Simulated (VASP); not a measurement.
Write the native input for VASP 6.6.1 that does the following.

- Task: relaxation of cell and atoms
- Functional: PBE
- Potentials or basis: VASP PAW PBE potentials, release 64 (C, O)
- Cutoff: 600 eV
- k mesh: 10 × 10 × 10
- Occupations: fermi-dirac, width 0.02 eV
- Spin: no spin polarisation
- Dipole correction: no
- Further INCAR settings: ALGO = Normal; EDIFF = 1e-06; IBRION = 2; EDIFFG = -0.005; NSW = 80; ISIF = 3

The structure of CO2 lies in POSCAR:

```
CO2
1.0
   -1.7759000000      1.7759000000      2.9592000000
    1.7759000000     -1.7759000000      2.9592000000
    1.7759000000      1.7759000000     -2.9592000000
C O
2 4
Direct
    0.0000000000      0.0000000000      0.0000000000
    0.7500000000      0.2500000000      0.5000000000
    0.3750000000      0.3390000000      0.4640000000
    0.6610000000      0.1250000000      0.0360000000
    0.8750000000      0.9110000000      0.5360000000
    0.0890000000      0.6250000000      0.9640000000
```

These files were run (other wordings do the same):

INCAR

```
SYSTEM = CO2
PREC = Accurate
ENCUT = 600
EDIFF = 1E-6
ISMEAR = -1
SIGMA = 0.02
LREAL = .FALSE.
LASPH = .TRUE.
NELM = 100
ALGO = Normal
ISIF = 3
LWAVE = .FALSE.
LCHARG = .FALSE.
GGA = PE
IBRION = 2
NSW = 80
EDIFFG = -0.005
```

KPOINTS

```
regular mesh
0
G
  10 10 10
  0 0 0
```

Potentials or basis: VASP PAW PBE potentials, release 64 (C, O).

Command:

```bash
$ cat potpaw_PBE.64/C/POTCAR potpaw_PBE.64/O/POTCAR > POTCAR
$ mpirun -np 1 vasp_std > vasp.out
```

Results of the run:

```yaml
Relaxed_volume: 7.86 Å³/atom
Relaxed_cell: a = 4.105 Å, b = 4.105 Å, c = 4.105 Å, α = 122.20°, β = 122.20°, γ = 86.23°
Space_group_after_relaxing_to_0.1_Å: I-42d (No. 122)
Energy_gained_by_relaxing: 225.9 meV/atom
Ionic_steps: 22
Pressure_after_relaxing: 0.0 GPa
Band_gap_on_the_k_mesh: 7.62 eV (least direct gap 8.06 eV)
```

Caveat: the volume moved by over 15 % at a fixed basis, so the end points are rough.

It took 5.3 min on 1 thread of Intel(R) Xeon(R) 6975P-C (Granite Rapids), on a shared host, peak memory 0.23 GiB.
